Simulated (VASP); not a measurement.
**CuO: single point with PBE+U**

The system is CuO.

```
Cu O
1.0
     2.09939   -2.05471    0.16564
     2.09939    2.05471    0.16564
    -0.41335    0.00000    5.19323
Cu O
2 2
Direct
  0.00000 0.50000 0.00000
  0.50000 0.00000 0.50000
  0.50018 0.49982 0.25000
  0.49982 0.50018 0.75000
```

```json
{
  "Program": "VASP 6.6.1",
  "Task": "single point",
  "Functional": "PBE",
  "Potentials or basis": "VASP PAW PBE potentials, release 64 (Cu, O)",
  "Cutoff": "600 eV",
  "k mesh": "8 × 8 × 4",
  "Occupations": "gaussian, width 0.05 eV",
  "Spin": "collinear spin, ferromagnetic start",
  "Starting moments": "[0.63, 0.63, 0.35, 0.35] μB",
  "Hubbard terms": "Cu d U = 4.0 eV"
}
```

The pressure is -2.0 GPa, the net moment is 1.95 μB per cell and the site moments are Cu +0.63; O +0.31 μB. The valence electrons inside the program's atomic spheres are Cu 9.89; O 4.98.

Stress tensor (GPa, compression positive):
```
-2.07  0.00  0.02
 0.00 -1.85  0.00
 0.02  0.00 -2.16
```

Levels at points of the mesh, in eV from the Fermi level:
Spin up:
```tsv
k point	band 16	band 17	band 18	band 19	band 20	band 21
(0.00, 0.00, 0.00)	-2.20	-0.33	-0.28	1.24	6.37	7.16
(0.50, 0.00, 0.00)	-2.00	-0.71	-0.47	3.94	5.92	6.61
(0.50, 0.50, 0.00)	-2.42	-2.36	0.16	2.56	7.45	9.56
(0.00, 0.00, 0.50)	-2.11	-0.92	-0.92	3.40	3.40	11.65
(0.50, 0.00, 0.50)	-2.46	-1.45	-0.31	4.62	5.86	8.50
(0.50, 0.50, 0.50)	-2.65	-1.93	-1.93	4.25	4.25	10.47
```
Spin down:
| k point | band 13 | band 14 | band 15 | band 16 | band 17 | band 18 | band 19 | band 20 |
| --- | --- | --- | --- | --- | --- | --- | --- | --- |
| (0.00, 0.00, 0.00) | -2.99 | -2.51 | -2.50 | -1.60 | 1.49 | 1.69 | 1.76 | 6.47 |
| (0.50, 0.00, 0.00) | -3.15 | -2.50 | -2.41 | -1.45 | 1.43 | 1.65 | 3.95 | 6.22 |
| (0.50, 0.50, 0.00) | -3.57 | -3.46 | -1.88 | -1.82 | -0.20 | 2.33 | 2.51 | 7.37 |
| (0.00, 0.00, 0.50) | -3.04 | -3.04 | -1.57 | -1.57 | 1.30 | 1.30 | 3.69 | 3.69 |
| (0.50, 0.00, 0.50) | -3.11 | -2.88 | -2.38 | -1.93 | 0.82 | 1.69 | 4.74 | 6.14 |
| (0.50, 0.50, 0.50) | -2.38 | -2.38 | -2.11 | -2.11 | 0.78 | 0.78 | 4.23 | 4.23 |

Eigenvalues of the final occupation matrices:
```csv
site,spin,trace,eigenvalues
site 1 d,1,4.89,0.95 0.97 0.97 0.98 1.02
site 1 d,2,4.26,0.42 0.94 0.96 0.97 0.97
site 2 d,1,4.89,0.95 0.97 0.97 0.98 1.02
site 2 d,2,4.26,0.42 0.94 0.96 0.97 0.97
```

It took 5.3 min on 1 thread of Oxide Virtual Turin-like Processor (shared host), peak memory 0.26 GiB.

The state reached can hang on the start; a lower one may exist.
